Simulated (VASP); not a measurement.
# Mg12As7S (a cell with a defect) in VASP: electric field gradients with PBE

Aim: the electric field gradients of Mg12As7S (a cell with a defect) with PBE.

All numbers are computed with VASP 6.6.1; they aren't measurements. Logs are shortened: lines on timing, memory, paths and dates and some standing lists are left out, and cuts for length are marked.

### Step 1. The cell of the first run

The cell holds a defect, 20 atoms: a = 8.627 Å, b = 8.627 Å, c = 8.627 Å, α = 60.00°, β = 60.00°, γ = 60.00°.

### Step 2. Electric field gradients, PBE, collinear spin, ferromagnetic start

Contents of INCAR:

```
SYSTEM = Mg12As7S
PREC = Accurate ; ENCUT = 520
EDIFF = 1E-8 ; ISMEAR = -1
SIGMA = 0.01 ; LREAL = Auto
LASPH = .True. ; NELM = 150
ALGO = Normal ; ISIF = 2
LWAVE = .False. ; LCHARG = .False.
ISPIN = 2 ; MAGMOM = 0 0 0 0 0 0 0 0 0 0 0 0 1 0 0 0 0 0 0 0
LORBIT = 11 ; GGA = PE
LEFG = .True. ; NBANDS = 52
```

Contents of KPOINTS:

```
Automatic mesh
0
Gamma
  3 3 3
  0 0 0
```

Contents of POSCAR:

```
Mg12As7S
1.0
    0.0000000000      6.1000000000      6.1000000000
    6.1000000000      0.0000000000      6.1000000000
    6.1000000000      6.1000000000      0.0000000000
Mg S As
12 1 7
Direct
    0.5000000000      0.0000000000      0.0000000000
    0.0000000000      0.5000000000      0.5000000000
    0.2500000000      0.7500000000      0.2500000000
    0.7500000000      0.2500000000      0.7500000000
    0.0000000000      0.5000000000      0.0000000000
    0.5000000000      0.0000000000      0.5000000000
    0.2500000000      0.2500000000      0.7500000000
    0.7500000000      0.7500000000      0.2500000000
    0.7500000000      0.2500000000      0.2500000000
    0.2500000000      0.7500000000      0.7500000000
    0.0000000000      0.0000000000      0.5000000000
    0.5000000000      0.5000000000      0.0000000000
    0.1250000000      0.1250000000      0.1250000000
    0.6250000000      0.6250000000      0.6250000000
    0.6250000000      0.1250000000      0.1250000000
    0.1250000000      0.6250000000      0.6250000000
    0.1250000000      0.1250000000      0.6250000000
    0.6250000000      0.6250000000      0.1250000000
    0.1250000000      0.6250000000      0.1250000000
    0.6250000000      0.1250000000      0.6250000000
```

Potentials or basis: VASP PAW PBE potentials, release 64 (Mg, S, As).

Started as:

```console
cat potpaw_PBE.64/Mg/POTCAR potpaw_PBE.64/S/POTCAR potpaw_PBE.64/As/POTCAR > POTCAR
mpirun -np 1 vasp_std > vasp.out
```

OUTCAR:

```text
SYSTEM = Mg12As7S
   PREC = Accurate
   ENCUT = 520
   EDIFF = 1E-8
   ISMEAR = -1
   LREAL = Auto
   LASPH = .True.
   NELM = 150
   ISIF = 2
   ISPIN = 2
   LORBIT = 11
   GGA = PE

 ion  position               nearest neighbor table
   1  0.500  0.000  0.000-  13 2.64  18 2.64  20 2.64  15 2.64   3 3.05   4 3.05   7 3.05   8 3.05

   2  0.000  0.500  0.500-  14 2.64  17 2.64  19 2.64  16 2.64   3 3.05   4 3.05   7 3.05   8 3.05

   3  0.250  0.750  0.250-  13 2.64  16 2.64  18 2.64  19 2.64   1 3.05   2 3.05  11 3.05  12 3.05
[... 19 lines left out ...]
  13  0.125  0.125  0.125-   1 2.64   3 2.64   5 2.64   7 2.64   9 2.64  11 2.64
  14  0.625  0.625  0.625-   2 2.64   4 2.64   6 2.64   8 2.64  10 2.64  12 2.64
  15  0.625  0.125  0.125-   4 2.64   6 2.64   8 2.64  12 2.64   9 2.64   1 2.64
  16  0.125  0.625  0.625-   3 2.64   5 2.64   7 2.64  11 2.64  10 2.64   2 2.64
  17  0.125  0.125  0.625-   2 2.64   4 2.64   6 2.64  10 2.64   7 2.64  11 2.64
  18  0.625  0.625  0.125-   1 2.64   3 2.64   5 2.64   9 2.64   8 2.64  12 2.64
  19  0.125  0.625  0.125-   2 2.64   8 2.64  10 2.64  12 2.64   5 2.64   3 2.64
  20  0.625  0.125  0.625-   1 2.64   7 2.64   9 2.64  11 2.64   6 2.64   4 2.64

  LATTYP: Found a face centered cubic cell.
 ALAT       =    12.2000000000

  Lattice vectors:

 A1 = (   0.0000000000,   6.1000000000,   6.1000000000)
 A2 = (   6.1000000000,   0.0000000000,   6.1000000000)
 A3 = (   6.1000000000,   6.1000000000,   0.0000000000)

Analysis of symmetry for initial positions (statically):
=====================================================================
 Subroutine PRICEL returns:
 Original cell was already a primitive cell.

 Routine SETGRP: Setting up the symmetry group for a
 face centered cubic supercell.

 Subroutine GETGRP returns: Found 12 space group operations
 (whereof  6 operations were pure point group operations)
 out of a pool of 48 trial point group operations.

The static configuration has the point symmetry C_3v.
 The point group associated with its full space group is D_3d.

Analysis of symmetry for dynamics (positions and initial velocities):
=====================================================================
 Subroutine PRICEL returns:
 Original cell was already a primitive cell.

 Routine SETGRP: Setting up the symmetry group for a
 face centered cubic supercell.

 Subroutine GETGRP returns: Found 12 space group operations
 (whereof  6 operations were pure point group operations)
 out of a pool of 48 trial point group operations.

The dynamic configuration has the point symmetry C_3v.
 The point group associated with its full space group is D_3d.

Analysis of structural, dynamic, and magnetic symmetry:
=====================================================================
 Subroutine PRICEL returns:
 Original cell was already a primitive cell.

 Routine SETGRP: Setting up the symmetry group for a
 face centered cubic supercell.

 Subroutine GETGRP returns: Found 12 space group operations
 (whereof  6 operations were pure point group operations)
 out of a pool of 48 trial point group operations.

The overall configuration has the point symmetry C_3v.
 The point group associated with its full space group is D_3d.

 Subroutine INISYM returns: Found 12 space group operations
 (whereof  6 operations are pure point group operations),
 and found     1 'primitive' translations

----------------------------------------------------------------------------------------

                                     Primitive cell

  volume of cell :     453.9620

  direct lattice vectors                    reciprocal lattice vectors
     0.000000000  6.100000000  6.100000000    -0.081967213  0.081967213  0.081967213
     6.100000000  0.000000000  6.100000000     0.081967213 -0.081967213  0.081967213
     6.100000000  6.100000000  0.000000000     0.081967213  0.081967213 -0.081967213

  length of vectors
     8.626702730  8.626702730  8.626702730     0.141971378  0.141971378  0.141971378

  position of ions in fractional coordinates (direct lattice)
     0.500000000  0.000000000  0.000000000
     0.000000000  0.500000000  0.500000000
     0.250000000  0.750000000  0.250000000
     0.750000000  0.250000000  0.750000000
     0.000000000  0.500000000  0.000000000
     0.500000000  0.000000000  0.500000000
[... 142 lines left out ...]
 cond. band min:       3.9674438033   @ k =   0.0000   0.0000   0.0000
 fundamental gap:      0.0439638614
 Fermi energy:         3.9572986685

 spin component 1

 k-point     1 :       0.0000    0.0000    0.0000
  band No.  band energies     occupation
      1     -10.4316      1.00000
      2      -8.1901      1.00000
      3      -7.5027      1.00000
      4      -7.5027      1.00000
      5      -7.3255      1.00000
      6      -7.1219      1.00000
[... 271 lines left out ...]
     43       6.1322      0.00000
     44       6.3047      0.00000
 Fermi energy:         3.9572986685

 spin component 2

 k-point     1 :       0.0000    0.0000    0.0000
  band No.  band energies     occupation
      1     -10.4316      1.00000
      2      -8.1901      1.00000
      3      -7.5027      1.00000
      4      -7.5027      1.00000
      5      -7.3255      1.00000
      6      -7.1219      1.00000
[... 271 lines left out ...]
     43       6.1322      0.00000
     44       6.3047      0.00000
 [bands above 44 left out]

------------------------ aborting loop because EDIFF is reached ----------------------------------------

  FORCE on cell =-STRESS in cart. coord.  units (eV):
  Direction    XX          YY          ZZ          XY          YZ          ZX
  --------------------------------------------------------------------------------------
  -------------------------------------------------------------------------------------
  Total        8.0035086      8.0035086      8.0035086     -0.7205084     -0.7205084     -0.7205084
  in kB       28.2469457     28.2469457     28.2469457     -2.5429049     -2.5429049     -2.5429049
  external PRESSURE =      28.2469457 kB  Pullay stress =       0.0000000 kB

 VOLUME and BASIS-vectors are now :
 -----------------------------------------------------------------------------
  energy-cutoff  :      520.00
  volume of cell :      453.96
      direct lattice vectors                 reciprocal lattice vectors
     0.000000000  6.100000000  6.100000000    -0.081967213  0.081967213  0.081967213
     6.100000000  0.000000000  6.100000000     0.081967213 -0.081967213  0.081967213
     6.100000000  6.100000000  0.000000000     0.081967213  0.081967213 -0.081967213

 POSITION                                       TOTAL-FORCE (eV/Angst)
 -----------------------------------------------------------------------------------
      0.00000      3.05000      3.05000        -0.067566      0.021127      0.021127
      6.10000      3.05000      3.05000         0.051331     -0.031621     -0.031621
      6.10000      3.05000      6.10000        -0.021127      0.067566     -0.021127
      6.10000      9.15000      6.10000         0.031621     -0.051331      0.031621
      3.05000      0.00000      3.05000         0.021127     -0.067566      0.021127
      3.05000      6.10000      3.05000        -0.031621      0.051331     -0.031621
[... 12 lines left out ...]
      4.57500      1.52500      4.57500        -0.000000     -0.000000     -0.000000
      4.57500      7.62500      4.57500        -0.000000     -0.000000     -0.000000
 -----------------------------------------------------------------------------------
    total drift:                                0.000000      0.000000      0.000000

  FREE ENERGIE OF THE ION-ELECTRON SYSTEM (eV)
  ---------------------------------------------------
  free  energy   TOTEN  =       -64.3757447241 eV

  energy  without entropy=      -64.3747742520  energy(sigma->0) =      -64.37525949

 Electric field gradients (V/A^2)
---------------------------------------------------------------------
 ion       V_xx      V_yy      V_zz      V_xy      V_xz      V_yz
---------------------------------------------------------------------
   1       2.065    -1.032    -1.032    -3.539    -3.539     3.481
   2       0.662    -0.331    -0.331     0.247     0.247    -0.269
   3      -1.032     2.065    -1.032    -3.539     3.481    -3.539
   4      -0.331     0.662    -0.331     0.247    -0.269     0.247
   5      -1.032     2.065    -1.032    -3.539     3.481    -3.539
   6      -0.331     0.662    -0.331     0.247    -0.269     0.247
[... 12 lines left out ...]
  19       6.188   -12.376     6.188    56.706   -36.931    56.706
  20       7.940   -15.880     7.940    58.073   -81.420    58.073
---------------------------------------------------------------------

 Electric field gradients after diagonalization (V/A^2)
 (convention: |V_zz| > |V_xx| > |V_yy|)
----------------------------------------------------------------------
 ion       V_xx      V_yy      V_zz     asymmetry (V_yy - V_xx)/ V_zz
----------------------------------------------------------------------
   1      -4.513    -2.752     7.265       0.242
   2      -0.690    -0.062     0.752       0.834
   3      -4.513    -2.752     7.265       0.242
   4      -0.690    -0.062     0.752       0.834
   5      -4.513    -2.752     7.265       0.242
   6      -0.690    -0.062     0.752       0.834
[... 12 lines left out ...]
  19      59.159    43.119  -102.278       0.157
  20      89.360    42.351  -131.712       0.357
----------------------------------------------------------------------

           NMR quadrupolar parameters

 Cq : quadrupolar parameter    Cq=e*Q*V_zz/h
 eta: asymmetry parameters     (V_yy - V_xx)/ V_zz
 Q  : nuclear electric quadrupole moment in mb (millibarn)
----------------------------------------------------------------------
 ion       Cq(MHz)       eta       Q (mb)
----------------------------------------------------------------------
   1       0.018       0.242       1.000
   2       0.002       0.834       1.000
   3       0.018       0.242       1.000
   4       0.002       0.834       1.000
   5       0.018       0.242       1.000
   6       0.002       0.834       1.000
[... 12 lines left out ...]
  19      -0.247       0.157       1.000
  20      -0.318       0.357       1.000
----------------------------------------------------------------------

 total charge

# of ion       s       p       d       tot
------------------------------------------
    1        0.183   0.137   0.030   0.350
    2        0.180   0.145   0.032   0.357
    3        0.183   0.137   0.030   0.350
    4        0.180   0.145   0.032   0.357
    5        0.183   0.137   0.030   0.350
    6        0.180   0.145   0.032   0.357
[... 12 lines left out ...]
   19        1.192   1.677   0.009   2.878
   20        1.195   1.667   0.010   2.873
--------------------------------------------------
tot         11.881  15.808   0.438  28.127

 magnetization (x)

# of ion       s       p       d       tot
------------------------------------------
    1       -0.000  -0.000  -0.000  -0.000
    2       -0.000  -0.000  -0.000  -0.000
    3       -0.000  -0.000  -0.000  -0.000
    4       -0.000  -0.000  -0.000  -0.000
    5       -0.000  -0.000  -0.000  -0.000
    6       -0.000  -0.000  -0.000  -0.000
[... 12 lines left out ...]
   19       -0.000   0.000  -0.000   0.000
   20       -0.000   0.000  -0.000   0.000
--------------------------------------------------
tot         -0.000   0.000  -0.000  -0.000
```

Run time: 6.5 min. Hardware: 1 thread of AMD EPYC 9R45 (Zen 5), shared host; peak memory 0.83 GiB.

What came out:

```yaml
Free_energy: -64.3757 eV
Pressure: 2.8 GPa
Largest_force: 0.074 eV/Å
Net_moment: 0.00 μB per cell
Valence_electrons_inside_the_program's_atomic_spheres: Mg 0.35, 0.36; S 3.75; As 2.88, 2.87
```

Forces on the atoms (eV/Å):
```
Mg  -0.068  0.021  0.021
Mg   0.051 -0.032 -0.032
Mg  -0.021  0.068 -0.021
Mg   0.032 -0.051  0.032
Mg   0.021 -0.068  0.021
Mg  -0.032  0.051 -0.032
Mg  -0.021 -0.021  0.068
Mg   0.032  0.032 -0.051
Mg   0.068 -0.021 -0.021
Mg  -0.051  0.032  0.032
Mg   0.021  0.021 -0.068
Mg  -0.032 -0.032  0.051
S    0.000  0.000  0.000
As   0.000  0.000  0.000
As   0.000  0.000  0.000
As   0.000  0.000  0.000
As   0.000  0.000  0.000
As   0.000  0.000  0.000
As   0.000  0.000  0.000
As   0.000  0.000  0.000
```

Stress tensor (GPa, compression positive):
```
 2.82 -0.25 -0.25
-0.25  2.82 -0.25
-0.25 -0.25  2.82
```

Levels at points of the mesh, in eV from the Fermi level:
Spin up:
```csv
k point,band 28,band 29,band 30,band 31,band 32,band 33,band 34,band 35,band 36,band 37
"(0.00, 0.00, 0.00)",-1.46,-1.46,-1.25,-1.25,-1.23,-1.05,-0.39,-0.39,-0.34,-0.03
```
Spin down:
| k point | band 30 | band 31 | band 32 | band 33 | band 34 | band 35 |
| --- | --- | --- | --- | --- | --- | --- |
| (0.00, 0.00, 0.00) | -1.25 | -1.25 | -1.23 | -1.05 | -0.39 | -0.39 |

Electric field gradients, principal values (V/Å²):
```
 atom   least  middle  greatest (by size)
 1 Mg  -2.752  -4.513               7.265
 2 Mg  -0.062  -0.690               0.752
 3 Mg  -2.752  -4.513               7.265
 4 Mg  -0.062  -0.690               0.752
 5 Mg  -2.752  -4.513               7.265
 6 Mg  -0.062  -0.690               0.752
 7 Mg  -2.752  -4.513               7.265
 8 Mg  -0.062  -0.690               0.752
 9 Mg  -2.752  -4.513               7.265
10 Mg  -0.062  -0.690               0.752
11 Mg  -2.752  -4.513               7.265
12 Mg  -0.062  -0.690               0.752
 13 S  44.985  44.985             -89.969
14 As  57.235  57.235            -114.471
15 As  43.119  59.159            -102.278
16 As  42.351  89.360            -131.712
17 As  43.119  59.159            -102.278
18 As  42.351  89.360            -131.712
19 As  43.119  59.159            -102.278
20 As  42.351  89.360            -131.712
```

Caveat: without QUAD_EFG the Cq values of the log hold for a quadrupole moment of 1 mb, not for the nuclei.
